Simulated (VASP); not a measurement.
# In3GaAs4 (P-43m) in VASP: notebook

The runs below take In3GaAs4 through single point, relaxation of cell and atoms, with PBE, r2SCAN.

Program: VASP 6.6.1. These are calculated values, not measurements. Logs are shortened: lines on timing, memory, paths and dates and some standing lists are left out, and cuts for length are marked.

## 1. The cell of the first run

Symmetry: P-43m, No. 215, cubic system. The conventional cell has a = 5.998 Å, b = 5.998 Å, c = 5.998 Å, α = 90.00°, β = 90.00°, γ = 90.00°. Within 3.3 Å of Ga (site symmetry -43m) lie 4 As at 2.49 Å. As (site symmetry 3m) has 1 Ga at 2.49 Å and 3 In at 2.64 Å within 3.3 Å. Within 3.5 Å of In (site symmetry -42m) lie 4 As at 2.64 Å.

## 2. Single point, PBE

The input, INCAR:

```
ALGO = Normal
EDIFF = 1E-6
ENCUT = 520
GGA = PE
ISIF = 2
ISMEAR = -1
LASPH = T
LCHARG = F
LREAL = F
LWAVE = F
NBANDS = 46
NELM = 100
PREC = Accurate
SIGMA = 0.02
```

The input, KPOINTS:

```
k-points
0
Gamma
  4 4 4
```

The input, POSCAR:

```
In3GaAs4
1.0
    5.9982332510      0.0000000000      0.0000000000
    0.0000000000      5.9982332510      0.0000000000
    0.0000000000      0.0000000000      5.9982332510
Ga As In
1 4 3
Direct
    0.0000000000      0.0000000000      0.0000000000
    0.2396018501      0.2396018501      0.2396018501
    0.7603981499      0.7603981499      0.2396018501
    0.7603981499      0.2396018501      0.7603981499
    0.2396018501      0.7603981499      0.7603981499
    0.5000000000      0.5000000000      0.0000000000
    0.5000000000      0.0000000000      0.5000000000
    0.0000000000      0.5000000000      0.5000000000
```

Potentials or basis: VASP PAW PBE potentials, release 64 (Ga_d, As, In_d).

Command:

```
> cat potpaw_PBE.64/Ga_d/POTCAR potpaw_PBE.64/As/POTCAR potpaw_PBE.64/In_d/POTCAR > POTCAR
> mpirun -np 1 vasp_std > vasp.out
```

OUTCAR:

```text
EDIFF = 1E-6
   ENCUT = 520
   GGA = PE
   ISIF = 2
   ISMEAR = -1
   LASPH = T
   LREAL = F
   NELM = 100
   PREC = Accurate

 ion  position               nearest neighbor table
   1  0.000  0.000  0.000-   2 2.49   3 2.49   4 2.49   5 2.49
   2  0.240  0.240  0.240-   1 2.49   6 2.64   7 2.64   8 2.64
   3  0.760  0.760  0.240-   1 2.49   6 2.64   7 2.64   8 2.64
   4  0.760  0.240  0.760-   1 2.49   6 2.64   7 2.64   8 2.64
   5  0.240  0.760  0.760-   1 2.49   6 2.64   7 2.64   8 2.64
   6  0.500  0.500  0.000-   2 2.64   3 2.64   4 2.64   5 2.64
   7  0.500  0.000  0.500-   2 2.64   3 2.64   4 2.64   5 2.64
   8  0.000  0.500  0.500-   2 2.64   3 2.64   4 2.64   5 2.64

  LATTYP: Found a simple cubic cell.
 ALAT       =     5.9982332510

  Lattice vectors:

 A1 = (   5.9982332510,   0.0000000000,   0.0000000000)
 A2 = (   0.0000000000,   5.9982332510,   0.0000000000)
 A3 = (   0.0000000000,   0.0000000000,   5.9982332510)

Analysis of symmetry for initial positions (statically):
=====================================================================
 Subroutine PRICEL returns:
 Original cell was already a primitive cell.

 Routine SETGRP: Setting up the symmetry group for a
 simple cubic supercell.

 Subroutine GETGRP returns: Found 24 space group operations
 (whereof 24 operations were pure point group operations)
 out of a pool of 48 trial point group operations.

The static configuration has the point symmetry T_d .

Analysis of symmetry for dynamics (positions and initial velocities):
=====================================================================
 Subroutine PRICEL returns:
 Original cell was already a primitive cell.

 Routine SETGRP: Setting up the symmetry group for a
 simple cubic supercell.

 Subroutine GETGRP returns: Found 24 space group operations
 (whereof 24 operations were pure point group operations)
 out of a pool of 48 trial point group operations.

The dynamic configuration has the point symmetry T_d .

 Subroutine INISYM returns: Found 24 space group operations
 (whereof 24 operations are pure point group operations),
 and found     1 'primitive' translations

----------------------------------------------------------------------------------------

                                     Primitive cell

  volume of cell :     215.8092

  direct lattice vectors                    reciprocal lattice vectors
     5.998233251  0.000000000  0.000000000     0.166715757  0.000000000  0.000000000
     0.000000000  5.998233251  0.000000000     0.000000000  0.166715757  0.000000000
     0.000000000  0.000000000  5.998233251     0.000000000  0.000000000  0.166715757

  length of vectors
     5.998233251  5.998233251  5.998233251     0.166715757  0.166715757  0.166715757

  position of ions in fractional coordinates (direct lattice)
     0.000000000  0.000000000  0.000000000
     0.239601850  0.239601850  0.239601850
     0.760398150  0.760398150  0.239601850
     0.760398150  0.239601850  0.760398150
     0.239601850  0.760398150  0.760398150
     0.500000000  0.500000000  0.000000000
     0.500000000  0.000000000  0.500000000
     0.000000000  0.500000000  0.500000000

  ion indices of the primitive-cell ions
   primitive index   ion index
                 1           1
                 2           2
                 3           3
                 4           4
                 5           5
                 6           6
                 7           7
                 8           8

----------------------------------------------------------------------------------------

 KPOINTS: k-points

Automatic generation of k-mesh.
 Grid dimensions read from file:
 generate k-points for:    4    4    4

 Generating k-lattice:

  Cartesian coordinates                     Fractional coordinates (reciprocal lattice)
     0.041678939  0.000000000  0.000000000     0.250000000  0.000000000  0.000000000
     0.000000000  0.041678939  0.000000000     0.000000000  0.250000000  0.000000000
     0.000000000  0.000000000  0.041678939     0.000000000  0.000000000  0.250000000

  Length of vectors
     0.041678939  0.041678939  0.041678939

  Shift w.r.t. Gamma in fractional coordinates (k-lattice)
     0.000000000  0.000000000  0.000000000

 Subroutine IBZKPT returns following result:
 ===========================================

 Found     10 irreducible k-points:

 Following reciprocal coordinates:
            Coordinates               Weight
  0.000000  0.000000  0.000000      1.000000
  0.250000  0.000000  0.000000      6.000000
  0.500000  0.000000  0.000000      3.000000
  0.250000  0.250000  0.000000     12.000000
  0.500000  0.250000  0.000000     12.000000
  0.500000  0.500000  0.000000      3.000000
  0.250000  0.250000  0.250000      8.000000
  0.500000  0.250000  0.250000     12.000000
  0.500000  0.500000  0.250000      6.000000
  0.500000  0.500000  0.500000      1.000000
   k-points           NKPTS =     10   k-points in BZ     NKDIM =     10   number of bands    NBANDS=     46
   number of dos      NEDOS =    301   number of ions     NIONS =      8
   total plane-waves  NPLWV = 110592
   dimension x,y,z NGX =    48 NGY =   48 NGZ =   48
   dimension x,y,z NGXF=    96 NGYF=   96 NGZF=   96
   ions per type =               1   4   3
   NGX,Y,Z   is equivalent  to a cutoff of  13.30, 13.30, 13.30 a.u.
   NGXF,Y,Z  is equivalent  to a cutoff of  26.61, 26.61, 26.61 a.u.
 SYSTEM =  unknown system
   PREC   = accura    normal or accurate (medium, high low for compatibility)
   ISTART =      0    job   : 0-new  1-cont  2-samecut
   ICHARG =      2    charge: 1-file 2-atom 10-const
   ISPIN  =      1    spin polarized calculation?
   LNONCOLLINEAR =      F non collinear calculations
   LSORBIT =      F    spin-orbit coupling
   LASPH  =      T    aspherical Exc in radial PAW
   ENCUT  =  520.0 eV  38.22 Ry    6.18 a.u.  11.15 11.15 11.15*2*pi/ulx,y,z
   NELM   =    100;   NELMIN=  2; NELMDL= -5     # of ELM steps
   EDIFF  = 0.1E-05   stopping-criterion for ELM
   LREAL  =      F    real-space projection
   EDIFFG = 0.1E-04   stopping-criterion for IOM
   NSW    =      0    number of steps for IOM
   IBRION =     -1    ionic relax: 0-MD 1-quasi-New 2-CG
   NFREE  =      0    steps in history (QN), initial steepest desc. (CG)
   ISIF   =      2    stress and relaxation
   ISYM   =      2    0-nonsym 1-usesym 2-fastsym
   POTIM  = 0.5000    time-step for ionic-motion
   TEBEG  =    0.0;   TEEND  =   0.0 temperature during run
   PSTRESS=    0.0 pullay stress
   NELECT =      72.0000    total number of electrons
   NUPDOWN=      -1.0000    fix difference up-down
   EMIN   =  10.00;   EMAX   =-10.00  energy-range for DOS
   EFERMI =   0.00;   METHOD = LEGACY
   ISMEAR =    -1;   SIGMA  =   0.02  broadening in eV -4-tet -1-fermi 0-gaus
   EFERMI_NEDOS =   21; number of points for ismear=-14 and -15
   IALGO  =     38    algorithm
   IMIX   =      4    mixing-type and parameters
     AMIX     =   0.40;   BMIX     =  1.00
     AMIX_MAG =   1.60;   BMIX_MAG =  1.00
  volume/ion in A,a.u.               =      26.98       182.04
  Fermi-wavevector in a.u.,A,eV,Ry     =   1.135435  2.145661 17.540806  1.289213
  Thomas-Fermi vector in A             =   2.272140
   LORBIT       =      0    0 simple, 1 ext, 2 COOP (PROOUT), +10 PAW based schemes
   GGA     = PE    functional components
   LHFCALC =     F    Hartree Fock is set to
   AEXX    =    0.0000 exact exchange contribution
   IVDW    =     0    specifies the selected vdW correction
   LEPSILON=     F    determine dielectric tensor
   LRPA    =     F    only Hartree local field effects (RPA)
 non-spin polarized calculation
  energy-cutoff  :      520.00
  volume of cell :      215.81
 maximum number of plane-waves:      5846
 NGX is ok and might be reduce to    48
   NGX = 23   NGY = 23   NGZ = 23

 number of electron      72.0000043 magnetization

 Free energy of the ion-electron system (eV)
  ---------------------------------------------------
  ext. energy  EPLUGINS =         0.00000000
  ---------------------------------------------------
  free energy    TOTEN  =       -31.24759862 eV

  energy without entropy =      -31.24640424  energy(sigma->0) =      -31.24700143

 E-fermi :   4.1676     XC(G=0):  -9.1073

 val. band max:        4.1537656906   @ k =   0.0000   0.0000   0.0000
 cond. band min:       4.6986279006   @ k =   0.5000   0.5000   0.5000
 fundamental gap:      0.5448622100
 Fermi energy:         4.1676323159

 k-point     1 :       0.0000    0.0000    0.0000
  band No.  band energies     occupation
      1     -10.6468      2.00000
      2     -10.6467      2.00000
      3     -10.6467      2.00000
      4     -10.5682      2.00000
      5     -10.5682      2.00000
      6     -10.2915      2.00000
[... 38 lines left out ...]
     45       8.0468      0.00000
     46       8.0468      0.00000

 k-point     2 :       0.2500    0.0000    0.0000
  band No.  band energies     occupation
      1     -10.6451      2.00000
      2     -10.6451      2.00000
      3     -10.6450      2.00000
      4     -10.5680      2.00000
      5     -10.5678      2.00000
      6     -10.2850      2.00000
[... 38 lines left out ...]
     45       8.8318      0.00000
     46       8.8318      0.00000

 k-point     3 :       0.5000    0.0000    0.0000
  band No.  band energies     occupation
      1     -10.6433      2.00000
      2     -10.6433      2.00000
      3     -10.6432      2.00000
      4     -10.5679      2.00000
      5     -10.5674      2.00000
      6     -10.2764      2.00000
[... 332 lines left out ...]
     45       9.0077      0.00000
     46       9.1468      0.00000

 k-point    10 :       0.5000    0.5000    0.5000
  band No.  band energies     occupation
      1     -10.6428      2.00000
      2     -10.6428      2.00000
      3     -10.6428      2.00000
      4     -10.5678      2.00000
      5     -10.5678      2.00000
      6     -10.3106      2.00000
[... 38 lines left out ...]
     45       8.7222      0.00000
     46       9.0575      0.00000

------------------------ aborting loop because EDIFF is reached ----------------------------------------

  FORCE on cell =-STRESS in cart. coord.  units (eV):
  Direction    XX          YY          ZZ          XY          YZ          ZX
  --------------------------------------------------------------------------------------
  -------------------------------------------------------------------------------------
  Total        3.1380130      3.1380130      3.1380130      0.0000000      0.0000000     -0.0000000
  in kB       23.2967464     23.2967464     23.2967464      0.0000000      0.0000000     -0.0000000
  external PRESSURE =      23.2967464 kB  Pullay stress =       0.0000000 kB

 VOLUME and BASIS-vectors are now :
 -----------------------------------------------------------------------------
  energy-cutoff  :      520.00
  volume of cell :      215.81
      direct lattice vectors                 reciprocal lattice vectors
     5.998233251  0.000000000  0.000000000     0.166715757  0.000000000  0.000000000
     0.000000000  5.998233251  0.000000000     0.000000000  0.166715757  0.000000000
     0.000000000  0.000000000  5.998233251     0.000000000  0.000000000  0.166715757

 POSITION                                       TOTAL-FORCE (eV/Angst)
 -----------------------------------------------------------------------------------
      0.00000      0.00000      0.00000         0.000000     -0.000000      0.000000
      1.43719      1.43719      1.43719         0.007856      0.007856      0.007856
      4.56105      4.56105      1.43719        -0.007856     -0.007856      0.007856
      4.56105      1.43719      4.56105        -0.007856      0.007856     -0.007856
      1.43719      4.56105      4.56105         0.007856     -0.007856     -0.007856
      2.99912      2.99912      0.00000         0.000000     -0.000000      0.000000
      2.99912      0.00000      2.99912         0.000000     -0.000000      0.000000
      0.00000      2.99912      2.99912         0.000000     -0.000000      0.000000
 -----------------------------------------------------------------------------------
    total drift:                                0.000000      0.000000     -0.000000

  FREE ENERGIE OF THE ION-ELECTRON SYSTEM (eV)
  ---------------------------------------------------
  free  energy   TOTEN  =       -31.2475986226 eV

  energy  without entropy=      -31.2464042421  energy(sigma->0) =      -31.24700143
```

Run time: 79 s. Hardware: 1 thread of Intel Xeon 6975P-C (Granite Rapids), shared host; peak memory 0.35 GiB.

What came out:

| Property | Result |
| --- | --- |
| Free energy | -31.2476 eV |
| Pressure | 2.3 GPa |
| Largest force | 0.014 eV/Å |
| Band gap on the k mesh | zero (filled and empty bands touch) |

Forces in eV/Å, atoms in the order of the input:
```
Ga   0.000  0.000  0.000
As   0.008  0.008  0.008
As  -0.008 -0.008  0.008
As  -0.008  0.008 -0.008
As   0.008 -0.008 -0.008
In   0.000  0.000  0.000
In   0.000  0.000  0.000
In   0.000  0.000  0.000
```

Caveat: semilocal functionals underestimate gaps, and a narrow one can read as zero; spin-orbit coupling is left out, which moves the levels of the heavy elements.

(Part 1 of 2 ends here.)

The gap in the log of VASP goes by the Fermi energy; the results here count the filled bands.